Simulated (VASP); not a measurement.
# Bi2Te3 (P-6m2) in VASP: a series of runs

Bi2Te3 is run at these levels: PBE; tasks: single point, relaxation of cell and atoms.

All numbers are computed with VASP 6.6.1; they aren't measurements. Logs are shortened: lines on timing, memory, paths and dates and some standing lists are left out, and cuts for length are marked.

### Step 1. The cell of the first run

Symmetry: P-6m2, No. 187, hexagonal system. The conventional cell has a = 7.026 Å, b = 7.026 Å, c = 4.502 Å, α = 90.00°, β = 90.00°, γ = 120.00°. Bi (site symmetry -6m2) has 6 Te at 3.14 Å within 4.1 Å. Within 4.7 Å of Bi (site symmetry -6m2) lie 6 Te at 3.52 Å and 8 Bi at 4.50 to 4.64 Å. Te (site symmetry mm2) has 4 Bi at 3.14 to 3.52 Å and 4 Te at 3.24 to 3.79 Å within 4.1 Å.

The cell was generated, and may not be a known phase.

### Step 2. Single point, PBE

Input file INCAR:

```
SYSTEM = Bi2Te3
PREC     = Accurate       ! precision mode
ENCUT    = 520            ! plane-wave cutoff, eV
EDIFF    = 1E-6           ! SCF threshold, eV
ISMEAR   = 0              ! smearing method
SIGMA    = 0.1            ! smearing width, eV
LREAL    = .FALSE.        ! projectors in reciprocal space
LASPH    = .TRUE.         ! aspherical terms in the spheres
NELM     = 60             ! most SCF steps
ALGO     = Fast           ! electronic algorithm
ISIF     = 2              ! what is computed and relaxed
LWAVE    = .FALSE.        ! write WAVECAR
LCHARG   = .FALSE.        ! write CHGCAR
GGA      = PE             ! functional
NBANDS   = 32             ! bands
```

Input file KPOINTS:

```
regular mesh
0
G
  6 6 4
  0 0 0
```

Input file POSCAR:

```
Bi2Te3
1.0
    7.0263496742      0.0000000000      0.0000000000
   -3.5131748371      6.0849973138      0.0000000000
    0.0000000000      0.0000000000      4.5018208491
Bi Te
2 3
Direct
    0.3333333333      0.6666666667      0.0000000000
    0.6666666667      0.3333333333      0.5000000000
    0.1534917087      0.8465082913      0.5000000000
    0.1534917087      0.3069834175      0.5000000000
    0.6930165825      0.8465082913      0.5000000000
```

Potentials or basis: VASP PAW PBE potentials, release 64 (Bi_d, Te).

Run with:

```sh
cat potpaw_PBE.64/Bi_d/POTCAR potpaw_PBE.64/Te/POTCAR > POTCAR
mpirun -np 1 vasp_std > vasp.out
```

OUTCAR:

```text
SYSTEM = Bi2Te3
   PREC = Accurate
   ENCUT = 520
   EDIFF = 1E-6
   ISMEAR = 0
   LREAL = .FALSE.
   LASPH = .TRUE.
   NELM = 60
   ISIF = 2
   GGA = PE

 ion  position               nearest neighbor table
   1  0.333  0.667  0.000-   3 3.14   3 3.14   5 3.14   5 3.14   4 3.14   4 3.14
   2  0.667  0.333  0.500-   4 3.52   5 3.52   3 3.52   3 3.52   4 3.52   5 3.52
   3  0.153  0.847  0.500-   1 3.14   1 3.14   5 3.24   4 3.24   2 3.52   2 3.52
   4  0.153  0.307  0.500-   1 3.14   1 3.14   5 3.24   3 3.24   2 3.52   2 3.52
   5  0.693  0.847  0.500-   1 3.14   1 3.14   3 3.24   4 3.24   2 3.52   2 3.52

  LATTYP: Found a hexagonal cell.
 ALAT       =     7.0263496742
 C/A-ratio  =     0.6407054954

  Lattice vectors:

 A1 = (   7.0263496742,   0.0000000000,   0.0000000000)
 A2 = (  -3.5131748371,   6.0849973138,   0.0000000000)
 A3 = (   0.0000000000,   0.0000000000,   4.5018208491)

Analysis of symmetry for initial positions (statically):
=====================================================================
 Subroutine PRICEL returns:
 Original cell was already a primitive cell.

 Routine SETGRP: Setting up the symmetry group for a
 hexagonal supercell.

 Subroutine GETGRP returns: Found 12 space group operations
 (whereof 12 operations were pure point group operations)
 out of a pool of 24 trial point group operations.

The static configuration has the point symmetry D_3h.

Analysis of symmetry for dynamics (positions and initial velocities):
=====================================================================
 Subroutine PRICEL returns:
 Original cell was already a primitive cell.

 Routine SETGRP: Setting up the symmetry group for a
 hexagonal supercell.

 Subroutine GETGRP returns: Found 12 space group operations
 (whereof 12 operations were pure point group operations)
 out of a pool of 24 trial point group operations.

The dynamic configuration has the point symmetry D_3h.

 Subroutine INISYM returns: Found 12 space group operations
 (whereof 12 operations are pure point group operations),
 and found     1 'primitive' translations

----------------------------------------------------------------------------------------

                                     Primitive cell

  volume of cell :     192.4768

  direct lattice vectors                    reciprocal lattice vectors
     7.026349674  0.000000000  0.000000000     0.142321411  0.082169305  0.000000000
    -3.513174837  6.084997314  0.000000000     0.000000000  0.164338610  0.000000000
     0.000000000  0.000000000  4.501820849     0.000000000  0.000000000  0.222132340

  length of vectors
     7.026349674  7.026349674  4.501820849     0.164338610  0.164338610  0.222132340

  position of ions in fractional coordinates (direct lattice)
     0.333333333  0.666666667  0.000000000
     0.666666667  0.333333333  0.500000000
     0.153491709  0.846508291  0.500000000
     0.153491709  0.306983417  0.500000000
     0.693016583  0.846508291  0.500000000

  ion indices of the primitive-cell ions
   primitive index   ion index
                 1           1
                 2           2
                 3           3
                 4           4
                 5           5

----------------------------------------------------------------------------------------

 KPOINTS: regular mesh

Automatic generation of k-mesh.
 Grid dimensions read from file:
 generate k-points for:    6    6    4

 Generating k-lattice:

  Cartesian coordinates                     Fractional coordinates (reciprocal lattice)
     0.023720235  0.013694884  0.000000000     0.166666667  0.000000000  0.000000000
     0.000000000  0.027389768  0.000000000     0.000000000  0.166666667  0.000000000
     0.000000000  0.000000000  0.055533085     0.000000000  0.000000000  0.250000000

  Length of vectors
     0.027389768  0.027389768  0.055533085

  Shift w.r.t. Gamma in fractional coordinates (k-lattice)
     0.000000000  0.000000000  0.000000000

 Subroutine IBZKPT returns following result:
 ===========================================

 Found     21 irreducible k-points:

 Following reciprocal coordinates:
            Coordinates               Weight
  0.000000  0.000000  0.000000      1.000000
  0.166667 -0.000000  0.000000      6.000000
  0.333333  0.000000  0.000000      6.000000
  0.500000  0.000000  0.000000      3.000000
  0.166667  0.166667  0.000000      6.000000
  0.333333  0.166667  0.000000     12.000000
[... 13 lines left out ...]
  0.333333  0.166667  0.500000     12.000000
  0.333333  0.333333  0.500000      2.000000
   k-points           NKPTS =     21   k-points in BZ     NKDIM =     21   number of bands    NBANDS=     32
   number of dos      NEDOS =    301   number of ions     NIONS =      5
   total plane-waves  NPLWV = 104976
   dimension x,y,z NGX =    54 NGY =   54 NGZ =   36
   dimension x,y,z NGXF=   108 NGYF=  108 NGZF=   72
   ions per type =               2   3
[... 49 lines left out ...]
 NGX is ok and might be reduce to    54

 number of electron      48.0000013 magnetization

 Free energy of the ion-electron system (eV)
  ---------------------------------------------------
  ext. energy  EPLUGINS =         0.00000000
  ---------------------------------------------------
  free energy    TOTEN  =       -15.93695159 eV

  energy without entropy =      -15.90261018  energy(sigma->0) =      -15.91978089

 E-fermi :   4.9013     XC(G=0):  -8.6920

 val. band max:        4.8660344896   @ k =   0.3333   0.3333   0.5000
 cond. band min:       4.9029420389   @ k =   0.1667  -0.0000   0.2500
 fundamental gap:      0.0369075493
 Fermi energy:         4.9012811109

 k-point     1 :       0.0000    0.0000    0.0000
  band No.  band energies     occupation
      1     -18.3271      2.00000
      2     -18.3271      2.00000
      3     -18.3000      2.00000
      4     -18.3000      2.00000
      5     -18.2948      2.00000
      6     -18.0096      2.00000
[... 24 lines left out ...]
     31       8.2052      0.00000
     32      10.3940      0.00000

 k-point     2 :       0.1667   -0.0000    0.0000
  band No.  band energies     occupation
      1     -18.3271      2.00000
      2     -18.3271      2.00000
      3     -18.3000      2.00000
      4     -18.3000      2.00000
      5     -18.2948      2.00000
      6     -18.0096      2.00000
[... 24 lines left out ...]
     31       8.5209      0.00000
     32      10.3524      0.00000

 k-point     3 :       0.3333    0.0000    0.0000
  band No.  band energies     occupation
      1     -18.3271      2.00000
      2     -18.3271      2.00000
      3     -18.3000      2.00000
      4     -18.3000      2.00000
      5     -18.2948      2.00000
      6     -18.0096      2.00000
[... 24 lines left out ...]
     31       9.0801      0.00000
     32      10.1985      0.00000

 k-point     4 :       0.5000    0.0000    0.0000
  band No.  band energies     occupation
      1     -18.3271      2.00000
      2     -18.3271      2.00000
      3     -18.3000      2.00000
      4     -18.3000      2.00000
      5     -18.2948      2.00000
      6     -18.0096      2.00000
[... 24 lines left out ...]
     31       9.3999      0.00000
     32      10.0799      0.00000

 k-point     5 :       0.1667    0.1667    0.0000
  band No.  band energies     occupation
      1     -18.3271      2.00000
      2     -18.3271      2.00000
      3     -18.3000      2.00000
      4     -18.3000      2.00000
      5     -18.2948      2.00000
      6     -18.0096      2.00000
[... 479 lines left out ...]
     31       9.3700      0.00000
     32      10.7302      0.00000

 k-point    19 :       0.1667    0.1667    0.5000
  band No.  band energies     occupation
      1     -18.3263      2.00000
      2     -18.3262      2.00000
      3     -18.3070      2.00000
      4     -18.3070      2.00000
      5     -18.2815      2.00000
      6     -18.0094      2.00000
[... 24 lines left out ...]
     31       9.6784      0.00000
     32      10.0739      0.00000

 k-point    20 :       0.3333    0.1667    0.5000
  band No.  band energies     occupation
      1     -18.3262      2.00000
      2     -18.3262      2.00000
      3     -18.3070      2.00000
      4     -18.3070      2.00000
      5     -18.2815      2.00000
      6     -18.0094      2.00000
[... 24 lines left out ...]
     31       9.5946      0.00000
     32      10.4126      0.00000

 k-point    21 :       0.3333    0.3333    0.5000
  band No.  band energies     occupation
      1     -18.3263      2.00000
      2     -18.3262      2.00000
      3     -18.3071      2.00000
      4     -18.3070      2.00000
      5     -18.2815      2.00000
      6     -18.0094      2.00000
[... 24 lines left out ...]
     31       9.9423      0.00000
     32      10.2125      0.00000

------------------------ aborting loop because EDIFF is reached ----------------------------------------

  FORCE on cell =-STRESS in cart. coord.  units (eV):
  Direction    XX          YY          ZZ          XY          YZ          ZX
  --------------------------------------------------------------------------------------
  -------------------------------------------------------------------------------------
  Total       -0.1390606     -0.1390606     -0.0716603      0.0000000      0.0000000      0.0000000
  in kB       -1.1575407     -1.1575407     -0.5965008      0.0000000      0.0000000      0.0000000
  external PRESSURE =      -0.9705274 kB  Pullay stress =       0.0000000 kB

 VOLUME and BASIS-vectors are now :
 -----------------------------------------------------------------------------
  energy-cutoff  :      520.00
  volume of cell :      192.48
      direct lattice vectors                 reciprocal lattice vectors
     7.026349674  0.000000000  0.000000000     0.142321411  0.082169305  0.000000000
    -3.513174837  6.084997314  0.000000000     0.000000000  0.164338610  0.000000000
     0.000000000  0.000000000  4.501820849     0.000000000  0.000000000  0.222132340

 POSITION                                       TOTAL-FORCE (eV/Angst)
 -----------------------------------------------------------------------------------
     -0.00000      4.05666      0.00000        -0.000000     -0.000000     -0.000000
      3.51317      2.02833      2.25091        -0.000000     -0.000000     -0.000000
     -1.89545      5.15100      2.25091        -0.014069      0.008123      0.000000
     -0.00000      1.86799      2.25091        -0.000000     -0.016246     -0.000000
      1.89545      5.15100      2.25091         0.014069      0.008123      0.000000
 -----------------------------------------------------------------------------------
    total drift:                                0.000000     -0.000000      0.000000

  FREE ENERGIE OF THE ION-ELECTRON SYSTEM (eV)
  ---------------------------------------------------
  free  energy   TOTEN  =       -15.9369515926 eV

  energy  without entropy=      -15.9026101790  energy(sigma->0) =      -15.91978089
```

Run time: 1.8 min. Hardware: 1 thread of Oxide Virtual Turin-like, shared host; peak memory 0.34 GiB.

What came out:

```
Free energy            : -15.9370 eV
Pressure               : -0.1 GPa
Largest force          : 0.016 eV/Å
Band gap on the k mesh : zero (bands 24 and 25 overlap by 0.95 eV)
```

Forces in eV/Å, atoms in the order of the input:
```
Bi   0.000  0.000  0.000
Bi   0.000  0.000  0.000
Te  -0.014  0.008  0.000
Te   0.000 -0.016  0.000
Te   0.014  0.008  0.000
```

Levels at points of the mesh, in eV from the Fermi level:
```
           k point  band 20  band 21  band 22  band 23  band 24  band 25  band 26  band 27  band 28  band 29
(0.00, 0.00, 0.00)    -0.72    -0.72    -0.52    -0.52     0.30     0.91     1.71     1.71     1.81     3.02
(0.50, 0.00, 0.00)    -2.33    -1.64    -1.07    -0.74    -0.48     0.14     0.89     1.08     1.72     2.45
(0.00, 0.00, 0.50)    -3.44    -2.64    -0.55     0.47     0.73     0.73     1.37     1.37     2.52     3.15
(0.50, 0.00, 0.50)    -2.52    -1.73    -1.64    -1.60    -0.55    -0.22     1.04     1.15     2.04     2.41
```

Caveat: spin-orbit coupling is left out, which moves the levels of the heavy elements.

### Step 3. Single point, PBE

This run uses another cell than the first one, of 38.20 Å³/atom.

Input file INCAR:

```
SYSTEM = Bi2Te3
  PREC = Accurate
  ENCUT = 520
  EDIFF = 1E-6
  ISMEAR = 0
  SIGMA = 0.1
  LREAL = .False.
  LASPH = .True.
  NELM = 80
  ALGO = Fast
  ISIF = 2
  LWAVE = .False.
  LCHARG = .False.
  GGA = PE
  NBANDS = 32
```

Input file KPOINTS:

```
regular mesh
0
Gamma
  6 6 8
  0 0 0
```

Input file POSCAR:

```
Bi2Te3
1.0
    7.0602726822      0.0000000000      0.0000000000
   -3.5301363411      6.1143755004      0.0000000000
    0.0000000000      0.0000000000      4.4248702149
Bi Te
2 3
Direct
    0.3333333333      0.6666666667      0.0000000000
    0.6666666667      0.3333333333      0.5000000000
    0.1521639223      0.8478360777      0.5000000000
    0.1521639223      0.3043278446      0.5000000000
    0.6956721554      0.8478360777      0.5000000000
```

Potentials or basis: VASP PAW PBE potentials, release 64 (Bi_d, Te).

Run with:

```sh
cat potpaw_PBE.64/Bi_d/POTCAR potpaw_PBE.64/Te/POTCAR > POTCAR
mpirun -np 1 vasp_std > vasp.out
```

Run time: 2.9 min. Hardware: 1 thread of Oxide Virtual Turin-like, shared host; peak memory 0.38 GiB.

Results (log left out):

```
Free energy            : -15.9934 eV
Pressure               : -0.1 GPa
Largest force          : 0.012 eV/Å
Band gap on the k mesh : zero (bands 24 and 25 overlap by 0.95 eV)
```

Forces in eV/Å, atoms in the order of the input:
```
Bi   0.000  0.000  0.000
Bi   0.000  0.000  0.000
Te  -0.011  0.006  0.000
Te   0.000 -0.012  0.000
Te   0.011  0.006  0.000
```

Levels at points of the mesh, in eV from the Fermi level:
| k point | band 21 | band 22 | band 23 | band 24 | band 25 | band 26 | band 27 | band 28 |
| --- | --- | --- | --- | --- | --- | --- | --- | --- |
| (0.00, 0.00, 0.00) | -0.63 | -0.56 | -0.56 | 0.26 | 0.96 | 1.75 | 1.75 | 1.83 |
| (0.50, 0.00, 0.00) | -1.56 | -0.99 | -0.65 | -0.51 | 0.12 | 0.93 | 1.22 | 1.69 |
| (0.00, 0.00, 0.50) | -2.72 | -0.72 | 0.46 | 0.69 | 0.69 | 1.33 | 1.33 | 2.47 |
| (0.50, 0.00, 0.50) | -1.73 | -1.70 | -1.61 | -0.65 | -0.25 | 1.01 | 1.09 | 2.01 |

Caveat: spin-orbit coupling is left out, which moves the levels of the heavy elements.

### Step 4. Relaxation of cell and atoms, PBE

Input file INCAR:

```
  PREC = Accurate
  ENCUT = 600
  EDIFF = 1E-6
  ISMEAR = 0
  SIGMA = 0.1
  LREAL = F
  LASPH = T
  NELM = 60
  ALGO = Fast
  ISIF = 3
  LWAVE = F
  LCHARG = F
  GGA = PE
  IBRION = 2
  NSW = 100
  EDIFFG = -0.01
```

Input file KPOINTS:

```
Automatic mesh
0
Gamma
  6 6 8
```

Input file POSCAR:

```
Bi2Te3
1.0
    7.0263496742      0.0000000000      0.0000000000
   -3.5131748371      6.0849973138      0.0000000000
    0.0000000000      0.0000000000      4.5018208491
Bi Te
2 3
Direct
    0.3333333333      0.6666666667      0.0000000000
    0.6666666667      0.3333333333      0.5000000000
    0.1534917087      0.8465082913      0.5000000000
    0.1534917087      0.3069834175      0.5000000000
    0.6930165825      0.8465082913      0.5000000000
```

Run with:

```sh
cat potpaw_PBE.64/Bi_d/POTCAR potpaw_PBE.64/Te/POTCAR > POTCAR
mpirun -np 1 vasp_std > vasp.out
```

Run time: 16 min. Hardware: 1 thread of Oxide Virtual Turin-like, shared host; peak memory 0.46 GiB.

It converged, with:

```
Free energy                           : -15.9936 eV
Relaxed volume                        : 38.12 Å³/atom
Relaxed cell                          : a = 7.062 Å, b = 7.062 Å, c = 4.414 Å, α = 90.00°, β = 90.00°, γ = 120.00°
Space group after relaxing (to 0.1 Å) : P-6m2 (No. 187)
Energy gained by relaxing             : 1.0 meV/atom
Ionic steps                           : 10
Pressure after relaxing               : 0.0 GPa
Largest force after relaxing          : 0.004 eV/Å
Band gap on the k mesh                : zero (bands 24 and 25 overlap by 0.95 eV)
```

Forces in eV/Å, atoms in the order of the input:
```
Bi   0.000  0.000  0.000
Bi   0.000  0.000  0.000
Te  -0.004  0.002  0.000
Te   0.000 -0.004  0.000
Te   0.004  0.002  0.000
```

Step by step:
| step | energy change (eV) | largest force (eV/Å) | pressure (GPa) | volume (Å³) |
| --- | --- | --- | --- | --- |
| 1 | 0.0000 | 0.0108 | -0.10 | 192.48 |
| 2 | -0.0016 | 0.0390 | 0.01 | 191.81 |
| 3 | -0.0024 | 0.0668 | 0.11 | 191.15 |
| 4 | -0.0036 | 0.0536 | -0.03 | 191.57 |
| 5 | -0.0038 | 0.0432 | -0.13 | 191.90 |
| 6 | -0.0047 | 0.0276 | -0.09 | 191.37 |
| 7 | -0.0049 | 0.0190 | -0.07 | 191.09 |
| 8 | -0.0050 | 0.0014 | -0.01 | 190.52 |
| 9 | -0.0050 | 0.0081 | -0.02 | 190.72 |
| 10 | -0.0051 | 0.0045 | 0.01 | 190.62 |

Final structure:
```xyz
5
Lattice="7.0615 0.0000 0.0000 -3.5308 6.1155 0.0000 0.0000 0.0000 4.4141" Properties=species:S:1:pos:R:3 pbc="T T T"
Bi    0.0000    4.0770    0.0000
Bi    3.5308    2.0385    2.2071
Te   -1.9219    5.1866    2.2071
Te    0.0000    1.8578    2.2071
Te    1.9219    5.1866    2.2071
```

Levels at points of the mesh, in eV from the Fermi level:
| k point | band 22 | band 23 | band 24 | band 25 | band 26 | band 27 |
| --- | --- | --- | --- | --- | --- | --- |
| (0.00, 0.00, 0.00) | -0.57 | -0.57 | 0.26 | 0.97 | 1.76 | 1.76 |
| (0.50, 0.00, 0.00) | -0.98 | -0.64 | -0.50 | 0.12 | 0.95 | 1.23 |
| (0.00, 0.00, 0.50) | -0.73 | 0.47 | 0.68 | 0.68 | 1.32 | 1.32 |
| (0.50, 0.00, 0.50) | -1.71 | -1.61 | -0.66 | -0.24 | 1.01 | 1.08 |

Caveat: spin-orbit coupling is left out, which moves the levels of the heavy elements.

### Step 5. Summary

| task | cell | k mesh | cutoff (eV) | gap on the mesh (eV) | pressure (GPa) | largest force (eV/Å) |
| --- | --- | --- | --- | --- | --- | --- |
| single point | a = 7.026, b = 7.026, c = 4.502 Å, angles 90.0, 90.0, 120.0°, 5 atoms, atomic positions A | 6 × 6 × 4 | 520 | none | -0.1 | 0.02 |
| single point | a = 7.060, b = 7.060, c = 4.425 Å, angles 90.0, 90.0, 120.0°, 5 atoms, atomic positions B | 6 × 6 × 8 | 520 | none | -0.1 | 0.01 |
| relaxation of cell and atoms | relaxed from a = 7.026, b = 7.026, c = 4.502 Å, angles 90.0, 90.0, 120.0°, 5 atoms, atomic positions A | 6 × 6 × 8 | 600 | none | 0.0 | - |

Alike in all rows: level PBE; potentials or basis VASP PAW PBE potentials, release 64 (Bi_d, Te); no spin polarisation; smearing gaussian 0.1 eV.

Caveats: spin-orbit coupling is left out, which moves the levels of the heavy elements.

Total energies depend on the potentials used, so only differences within one code and one set of settings carry meaning.

The gap in the log of VASP goes by the Fermi energy; the results here count the filled bands.